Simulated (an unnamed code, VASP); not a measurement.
## Mg2Ge3N: VASP beside the unnamed code

```xyz
6
Lattice="3.2737 0.0000 0.0000 -1.6369 2.8351 0.0000 0.0000 0.0000 9.0075" Properties=species:S:1:pos:R:3 pbc="T T T"
Mg    1.6369    0.9450    3.2282
Mg    0.0000    1.8901    5.7793
Ge    1.6369    0.9450    6.9979
Ge    0.0000    1.8901    2.0096
Ge    0.0000    0.0000    4.5038
N     0.0000    0.0000    0.0000
```

Change from the starting cell: species swapped into the Li2AgF3 type (P-3m1, No. 164).

Alike in both runs: task relaxation of cell and atoms; functional PBE; k mesh 6 × 6 × 2; occupations gaussian, width 0.1 eV; no spin polarisation.

```csv
,VASP,unnamed code
version,VASP 6.6.1,unnamed code
potentials or method,"VASP PAW PBE potentials, release 64 (Mg, Ge_d, N)","scalar-relativistic, plane waves, PAW"
plane-wave cutoff (eV),600,420
valence electrons in the cell,51,67
```

The unnamed code gave:

| Item | Value |
| --- | --- |
| gap on the k mesh at the Fermi level, each at its own relaxed structure (eV) | none |
| relaxed volume (Å³/atom) | 17.02 |
| relaxed length of the cell vector where the two differ most in proportion (Å) | 11.326 |

Q: What did VASP give for the same quantities?

A: gap on the k mesh at the Fermi level, each at its own relaxed structure (eV): none; relaxed volume (Å³/atom): 16.92; relaxed length of the cell vector where the two differ most in proportion (Å): 11.263.

A gap of «none» marks a metal or a gap that the smearing closes. VASP's potentials hold 51 valence electrons a cell and the unnamed code's 67, so a difference there can come from the potentials and not from the codes.

The k mesh is coarse, so the values compare programs but aren't converged. Noted on VASP's run: the volume moved by over 15 %.

Run times:

- unnamed code: 113 s of wall time on 1 thread of an Intel Xeon at 2.5 GHz (Skylake/Cascade Lake), started by `dft run input.yaml --threads 1 --pin off --max-ram 2560MiB --backend cpu --events-out ev --progress --plain --runs-dir out`.

Each time is that of a single run on a shared host, so it is rough. The unnamed code's time covers its whole relaxation, of 15 steps. The unnamed code was a development build. These times show the scale of the cost.
